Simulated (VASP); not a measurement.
# Na2Al2O (P-3m1) in VASP: relaxation of cell and atoms with PBE

Aim: the relaxation of cell and atoms of Na2Al2O with PBE.

All numbers are computed with VASP 6.6.1; they aren't measurements. Logs are shortened: lines on timing, memory, paths and dates and some standing lists are left out, and cuts for length are marked.

## 1. The cell of the first run

Symmetry: P-3m1, No. 164, trigonal system. The conventional cell has a = 4.001 Å, b = 4.001 Å, c = 6.313 Å, α = 90.00°, β = 90.00°, γ = 120.00°. Na (site symmetry 3m) has 4 Al at 2.39 to 2.42 Å and 3 Na at 2.94 Å and 3 O at 3.23 Å within 3.3 Å. Al (site symmetry 3m) has 4 Na at 2.39 to 2.42 Å and 3 O at 2.84 Å within 3.2 Å. O (site symmetry -3m) has 6 Al at 2.84 Å and 6 Na at 3.23 Å within 3.7 Å.

The cell was generated, and may not be a known phase.

## 2. Relaxation of cell and atoms, PBE

INCAR reads:

```
SYSTEM = Na2Al2O
PREC     = Accurate       ! precision mode
ENCUT    = 1130           ! plane-wave cutoff, eV
EDIFF    = 1E-7           ! SCF threshold, eV
ISMEAR   = 0              ! smearing method
SIGMA    = 0.1            ! smearing width, eV
LREAL    = .False.        ! projectors in reciprocal space
LASPH    = .True.         ! aspherical terms in the spheres
NELM     = 120            ! most SCF steps
ALGO     = Normal         ! electronic algorithm
ISIF     = 3              ! what is computed and relaxed
LWAVE    = .False.        ! write WAVECAR
LCHARG   = .False.        ! write CHGCAR
GGA      = PE             ! functional
IBRION   = 2              ! ionic algorithm
NSW      = 90             ! ionic steps
EDIFFG   = -0.04          ! ionic threshold
GGA_COMPAT= .False.      
NELMIN   = 4
```

KPOINTS reads:

```
Automatic mesh
0
Gamma
  6 6 4
  0 0 0
```

POSCAR reads:

```
Na2Al2O
1.0
    4.0014590700      0.0000000000      0.0000000000
   -2.0007295400      3.4653652100      0.0000000000
    0.0000000000      0.0000000000      6.3132647900
Na Al O
2 2 1
Direct
    0.6666666700      0.3333333300      0.3564681700
    0.3333333300      0.6666666700      0.6435318300
    0.6666666700      0.3333333300      0.7393728500
    0.3333333300      0.6666666700      0.2606271500
    0.0000000000      0.0000000000      0.0000000000
```

Potentials or basis: VASP PAW PBE potentials, release 64 (Na_sv, Al, O).

The run is started by

```bash
> cat potpaw_PBE.64/Na_sv/POTCAR potpaw_PBE.64/Al/POTCAR potpaw_PBE.64/O/POTCAR > POTCAR
> mpirun -np 1 vasp_std > vasp.out
```

OUTCAR:

```text
SYSTEM = Na2Al2O
   PREC = Accurate
   ENCUT = 1130
   EDIFF = 1E-7
   ISMEAR = 0
   LREAL = .False.
   LASPH = .True.
   NELM = 120
   ISIF = 3
   GGA = PE
   IBRION = 2
   NSW = 90
   EDIFFG = -0.04
   NELMIN = 4

 ion  position               nearest neighbor table
   1  0.667  0.333  0.356-   4 2.39   4 2.39   4 2.39   3 2.42
   2  0.333  0.667  0.644-   3 2.39   3 2.39   3 2.39   4 2.42
   3  0.667  0.333  0.739-   2 2.39   2 2.39   2 2.39   1 2.42
   4  0.333  0.667  0.261-   1 2.39   1 2.39   1 2.39   2 2.42
   5  0.000  0.000  0.000-

  LATTYP: Found a hexagonal cell.
 ALAT       =     4.0014590700
 C/A-ratio  =     1.5777406890

  Lattice vectors:

 A1 = (   4.0014590700,   0.0000000000,   0.0000000000)
 A2 = (  -2.0007295400,   3.4653652100,   0.0000000000)
 A3 = (   0.0000000000,   0.0000000000,   6.3132647900)

Analysis of symmetry for initial positions (statically):
=====================================================================
 Subroutine PRICEL returns:
 Original cell was already a primitive cell.

 Routine SETGRP: Setting up the symmetry group for a
 hexagonal supercell.

 Subroutine GETGRP returns: Found 12 space group operations
 (whereof 12 operations were pure point group operations)
 out of a pool of 24 trial point group operations.

The static configuration has the point symmetry D_3d.

Analysis of symmetry for dynamics (positions and initial velocities):
=====================================================================
 Subroutine PRICEL returns:
 Original cell was already a primitive cell.

 Routine SETGRP: Setting up the symmetry group for a
 hexagonal supercell.

 Subroutine GETGRP returns: Found 12 space group operations
 (whereof 12 operations were pure point group operations)
 out of a pool of 24 trial point group operations.

The dynamic configuration has the point symmetry D_3d.

 Subroutine INISYM returns: Found 12 space group operations
 (whereof 12 operations are pure point group operations),
 and found     1 'primitive' translations

----------------------------------------------------------------------------------------

                                     Primitive cell

  volume of cell :      87.5430

  direct lattice vectors                    reciprocal lattice vectors
     4.001459070  0.000000000  0.000000000     0.249908841  0.144284937  0.000000000
    -2.000729540  3.465365210  0.000000000     0.000000000  0.288569873  0.000000000
     0.000000000  0.000000000  6.313264790     0.000000000  0.000000000  0.158396651

  length of vectors
     4.001459070  4.001459075  6.313264790     0.288569874  0.288569873  0.158396651

  position of ions in fractional coordinates (direct lattice)
     0.666666670  0.333333330  0.356468170
     0.333333330  0.666666670  0.643531830
     0.666666670  0.333333330  0.739372850
     0.333333330  0.666666670  0.260627150
     0.000000000  0.000000000  0.000000000

  ion indices of the primitive-cell ions
   primitive index   ion index
                 1           1
                 2           2
                 3           3
                 4           4
                 5           5

----------------------------------------------------------------------------------------

 KPOINTS: Automatic mesh

Automatic generation of k-mesh.
 Grid dimensions read from file:
 generate k-points for:    6    6    4

 Generating k-lattice:

  Cartesian coordinates                     Fractional coordinates (reciprocal lattice)
     0.041651474  0.024047490  0.000000000     0.166666667 -0.000000000  0.000000000
     0.000000000  0.048094979  0.000000000     0.000000000  0.166666667  0.000000000
     0.000000000  0.000000000  0.039599163     0.000000000  0.000000000  0.250000000

  Length of vectors
     0.048094979  0.048094979  0.039599163

  Shift w.r.t. Gamma in fractional coordinates (k-lattice)
     0.000000000  0.000000000  0.000000000

 Subroutine IBZKPT returns following result:
 ===========================================

 Found     24 irreducible k-points:

 Following reciprocal coordinates:
            Coordinates               Weight
  0.000000  0.000000  0.000000      1.000000
  0.166667  0.000000  0.000000      6.000000
  0.333333  0.000000  0.000000      6.000000
  0.500000  0.000000  0.000000      3.000000
  0.166667  0.166667  0.000000      6.000000
  0.333333  0.166667  0.000000     12.000000
[... 16 lines left out ...]
  0.333333  0.166667  0.500000     12.000000
  0.333333  0.333333  0.500000      2.000000
   k-points           NKPTS =     24   k-points in BZ     NKDIM =     24   number of bands    NBANDS=     19
   number of dos      NEDOS =    301   number of ions     NIONS =      5
   total plane-waves  NPLWV = 161280
   dimension x,y,z NGX =    48 NGY =   48 NGZ =   70
   dimension x,y,z NGXF=    96 NGYF=   96 NGZF=  140
   ions per type =               2   2   1
   NGX,Y,Z   is equivalent  to a cutoff of  19.94, 19.94, 18.43 a.u.
   NGXF,Y,Z  is equivalent  to a cutoff of  39.88, 39.88, 36.87 a.u.
 SYSTEM =  Na2Al2O
   PREC   = accura    normal or accurate (medium, high low for compatibility)
   ISTART =      0    job   : 0-new  1-cont  2-samecut
   ICHARG =      2    charge: 1-file 2-atom 10-const
   ISPIN  =      1    spin polarized calculation?
   LNONCOLLINEAR =      F non collinear calculations
   LSORBIT =      F    spin-orbit coupling
   LASPH  =      T    aspherical Exc in radial PAW
   ENCUT  = 1130.0 eV  83.05 Ry    9.11 a.u.  10.97 10.97 17.30*2*pi/ulx,y,z
   NELM   =    120;   NELMIN=  4; NELMDL= -5     # of ELM steps
   EDIFF  = 0.1E-06   stopping-criterion for ELM
   LREAL  =      F    real-space projection
   EDIFFG = -.4E-01   stopping-criterion for IOM
   NSW    =     90    number of steps for IOM
   IBRION =      2    ionic relax: 0-MD 1-quasi-New 2-CG
   NFREE  =      1    steps in history (QN), initial steepest desc. (CG)
   ISIF   =      3    stress and relaxation
   ISYM   =      2    0-nonsym 1-usesym 2-fastsym
   POTIM  = 0.5000    time-step for ionic-motion
   TEBEG  =    0.0;   TEEND  =   0.0 temperature during run
   PSTRESS=    0.0 pullay stress
   NELECT =      30.0000    total number of electrons
   NUPDOWN=      -1.0000    fix difference up-down
   EMIN   =  10.00;   EMAX   =-10.00  energy-range for DOS
   EFERMI =   0.00;   METHOD = LEGACY
   ISMEAR =     0;   SIGMA  =   0.10  broadening in eV -4-tet -1-fermi 0-gaus
   EFERMI_NEDOS =   21; number of points for ismear=-14 and -15
   IALGO  =     38    algorithm
   IMIX   =      4    mixing-type and parameters
     AMIX     =   0.40;   BMIX     =  1.00
     AMIX_MAG =   1.60;   BMIX_MAG =  1.00
  volume/ion in A,a.u.               =      17.51       118.15
  Fermi-wavevector in a.u.,A,eV,Ry     =   1.145622  2.164912 17.856972  1.312450
  Thomas-Fermi vector in A             =   2.282310
   LORBIT       =      0    0 simple, 1 ext, 2 COOP (PROOUT), +10 PAW based schemes
   GGA     = PE    functional components
   LHFCALC =     F    Hartree Fock is set to
   AEXX    =    0.0000 exact exchange contribution
   IVDW    =     0    specifies the selected vdW correction
   LEPSILON=     F    determine dielectric tensor
   LRPA    =     F    only Hartree local field effects (RPA)
 conjugate gradient relaxation of ions
 non-spin polarized calculation
 Gauss-broadening in eV      SIGMA  =   0.10
  energy-cutoff  :     1130.00
  volume of cell :       87.54
 maximum number of plane-waves:      7578
 NGX is ok and might be reduce to    48

--------------------------------------- Ionic step        1  -------------------------------------------

 number of electron      29.9999994 magnetization

 Free energy of the ion-electron system (eV)
  ---------------------------------------------------
  ext. energy  EPLUGINS =         0.00000000
  ---------------------------------------------------
  free energy    TOTEN  =        -8.87901246 eV

  energy without entropy =       -8.86119803  energy(sigma->0) =       -8.87010524

------------------------ aborting loop because EDIFF is reached ----------------------------------------

  FORCE on cell =-STRESS in cart. coord.  units (eV):
  Direction    XX          YY          ZZ          XY          YZ          ZX
  --------------------------------------------------------------------------------------
  -------------------------------------------------------------------------------------
  Total       10.1240960     10.1240960      7.1691899     -0.0000000      0.0000000      0.0000000
  in kB      185.2872105    185.2872108    131.2076846     -0.0000003      0.0000000      0.0000000
  external PRESSURE =     167.2607020 kB  Pullay stress =       0.0000000 kB
[... 98 lines left out ...]
  FREE ENERGIE OF THE ION-ELECTRON SYSTEM (eV)
  ---------------------------------------------------
  free  energy   TOTEN  =       -12.1691008893 eV

  energy  without entropy=      -12.1506066777  energy(sigma->0) =      -12.15985378

 E-fermi :   4.1767     XC(G=0):  -8.6375

 val. band max:        4.1750442366   @ k =   0.3333   0.0000   0.5000
 cond. band min:       4.3961557498   @ k =   0.5000   0.0000   0.5000
 fundamental gap:      0.2211115132
 Fermi energy:         4.1767129129

 k-point     1 :       0.0000    0.0000    0.0000
  band No.  band energies     occupation
      1     -48.4793      2.00000
      2     -48.4734      2.00000
      3     -20.4395      2.00000
      4     -20.3834      2.00000
      5     -20.3834      2.00000
      6     -20.3794      2.00000
[... 11 lines left out ...]
     18       8.5366      0.00000
     19       8.5366      0.00000
[... 489 lines left out ...]
      3     -20.4286      2.00000
      4     -20.4286      2.00000
      5     -20.4267      2.00000
      6     -20.4029      2.00000
[... 11 lines left out ...]
     18       5.5371      0.00000
     19       7.0958      0.00000

[... ionic steps 4 to 30 ...]

--------------------------------------- Ionic step       31  -------------------------------------------

 number of electron      29.9999994 magnetization

------------------------ aborting loop because EDIFF is reached ----------------------------------------

  FORCE on cell =-STRESS in cart. coord.  units (eV):
  Direction    XX          YY          ZZ          XY          YZ          ZX
  --------------------------------------------------------------------------------------
  -------------------------------------------------------------------------------------
  Total        0.0131060      0.0131060      0.1874852     -0.0000000      0.0000000     -0.0000000
  in kB        0.2534413      0.2534413      3.6255395     -0.0000000      0.0000000     -0.0000000
  external PRESSURE =       1.3774740 kB  Pullay stress =       0.0000000 kB
[... 63 lines left out ...]
  energy  without entropy=      -16.2974554344  energy(sigma->0) =      -16.30850239

--------------------------------------- Ionic step       33  -------------------------------------------

 number of electron      29.9999996 magnetization

 Free energy of the ion-electron system (eV)
  ---------------------------------------------------
  ext. energy  EPLUGINS =         0.00000000
  ---------------------------------------------------
  free energy    TOTEN  =       -16.31988314 eV

  energy without entropy =      -16.29800948  energy(sigma->0) =      -16.30894631

 E-fermi :   5.5598     XC(G=0):  -9.2618

 val. band max:        5.5363343854   @ k =   0.3333   0.1667   0.2500
 cond. band min:       5.5645086320   @ k =   0.3333   0.3333   0.5000
 fundamental gap:      0.0281742466
 Fermi energy:         5.5598150252

 k-point     1 :       0.0000    0.0000    0.0000
  band No.  band energies     occupation
      1     -47.1783      2.00000
      2     -47.1661      2.00000
      3     -19.0782      2.00000
      4     -19.0480      2.00000
      5     -19.0480      2.00000
      6     -19.0330      2.00000
[... 11 lines left out ...]
     18      11.2865      0.00000
     19      12.6081      0.00000
[... 536 lines left out ...]
  FREE ENERGIE OF THE ION-ELECTRON SYSTEM (eV)
  ---------------------------------------------------
  free  energy   TOTEN  =       -16.3198831390 eV

  energy  without entropy=      -16.2980094792  energy(sigma->0) =      -16.30894631

 reached required accuracy - stopping structural energy minimisation
```

Wall time 32 min (1 thread of Intel Xeon 6975P-C (Granite Rapids), shared host); peak memory 0.52 GiB.

Results:

- Free energy: -16.3199 eV
- Relaxed volume: 16.56 Å³/atom
- Relaxed cell: a = 3.112 Å, b = 3.112 Å, c = 9.871 Å, α = 90.00°, β = 90.00°, γ = 120.00°
- Space group after relaxing (to 0.1 Å): P-3m1 (No. 164)
- Energy gained by relaxing: 1488.2 meV/atom
- Ionic steps: 33
- Pressure after relaxing: 0.0 GPa
- Largest force after relaxing: 0.024 eV/Å
- Band gap on the k mesh: zero (bands 15 and 16 overlap by 1.46 eV)

Forces on the atoms (eV/Å):
```
Na   0.000  0.000  0.007
Na   0.000  0.000 -0.007
Al   0.000  0.000 -0.024
Al   0.000  0.000  0.024
O    0.000  0.000  0.000
```

The path:
| step | energy change (eV) | largest force (eV/Å) | pressure (GPa) | volume (Å³) |
| --- | --- | --- | --- | --- |
| 1 | 0.0000 | 4.8079 | 16.73 | 87.54 |
| 2 | -2.9202 | 2.6740 | 0.27 | 112.78 |
| 3 | -3.2901 | 2.1975 | -2.35 | 123.52 |
| 4 | -3.4152 | 1.5836 | -4.78 | 147.00 |
| 5 | -3.4484 | 1.8039 | -4.08 | 136.76 |
| 6 | -4.2039 | 1.8023 | -3.96 | 127.33 |
| 7 | -5.3083 | 1.1576 | 1.97 | 101.44 |
| 8 | -5.3319 | 0.8265 | -0.16 | 106.01 |
| 9 | -5.3423 | 0.9453 | 0.62 | 104.14 |
| 10 | -5.8254 | 0.7120 | 2.12 | 100.36 |
| 11 | -5.9027 | 0.7279 | 3.79 | 98.05 |
| 12 | -6.2132 | 0.5306 | -0.88 | 109.70 |
| 13 | -6.2201 | 0.5103 | -1.33 | 111.52 |
| 14 | -6.4404 | 0.5194 | -0.58 | 108.83 |
| 15 | -7.0738 | 0.1233 | 1.54 | 98.34 |
| 16 | -4.7992 | 3.4380 | -3.27 | 69.89 |
| 17 | -7.1092 | 0.3609 | 1.24 | 96.62 |
| 18 | -7.2342 | 1.0428 | -0.58 | 84.00 |
| 19 | -7.2341 | 0.6320 | 1.16 | 90.93 |
| 20 | -7.2696 | 0.8510 | 0.47 | 87.53 |
| 21 | -7.1510 | 0.4849 | -6.70 | 86.28 |
| 22 | -7.3095 | 0.7002 | -2.04 | 87.13 |
| 23 | -7.3845 | 0.3468 | -0.59 | 83.14 |
| 24 | -7.3849 | 0.3171 | -0.43 | 82.84 |
| 25 | -7.4121 | 0.2810 | 1.83 | 81.76 |
| 26 | -7.4123 | 0.2832 | 1.68 | 81.83 |
| 27 | -7.4344 | 0.1662 | 0.42 | 83.04 |
| 28 | -7.4372 | 0.1080 | -0.17 | 83.67 |
| 29 | -7.4393 | 0.0602 | -0.26 | 83.54 |
| 30 | -7.4400 | 0.0323 | -0.34 | 83.40 |
| 31 | -7.4405 | 0.0594 | 0.14 | 82.85 |
| 32 | -7.4405 | 0.0544 | 0.06 | 82.95 |
| 33 | -7.4409 | 0.0242 | 0.04 | 82.80 |

Final structure:
```yaml
crystal:
  lattice:
    - [3.11229, 0.00000, 0.00000]
    - [-1.55614, 2.69532, 0.00000]
    - [0.00000, 0.00000, 9.87076]
  atoms:
    - { symbol: Na, position: [0.66667, 0.33333, 0.37224] }
    - { symbol: Na, position: [0.33333, 0.66667, 0.62776] }
    - { symbol: Al, position: [0.66667, 0.33333, 0.86718] }
    - { symbol: Al, position: [0.33333, 0.66667, 0.13282] }
    - { symbol: O, position: [0.00000, 0.00000, 0.00000] }
```

Levels at points of the mesh, in eV from the Fermi level:
| k point | band 12 | band 13 | band 14 | band 15 | band 16 | band 17 | band 18 | band 19 |
| --- | --- | --- | --- | --- | --- | --- | --- | --- |
| (0.00, 0.00, 0.00) | -5.45 | -5.45 | -4.03 | -3.24 | -0.19 | 1.49 | 5.73 | 7.05 |
| (0.50, 0.00, 0.00) | -6.20 | -2.71 | -1.99 | -1.46 | -0.16 | 1.25 | 2.30 | 3.06 |
| (0.00, 0.00, 0.50) | -5.45 | -5.45 | -4.62 | -2.01 | -1.41 | 2.67 | 4.02 | 7.44 |
| (0.50, 0.00, 0.50) | -6.20 | -2.75 | -1.95 | -1.37 | -0.37 | 1.76 | 2.05 | 2.45 |

Caveat: a cell axis changed by over 15 % at a fixed basis, so the end point is rough.

The gap in the log of VASP goes by the Fermi energy; the results here count the filled bands.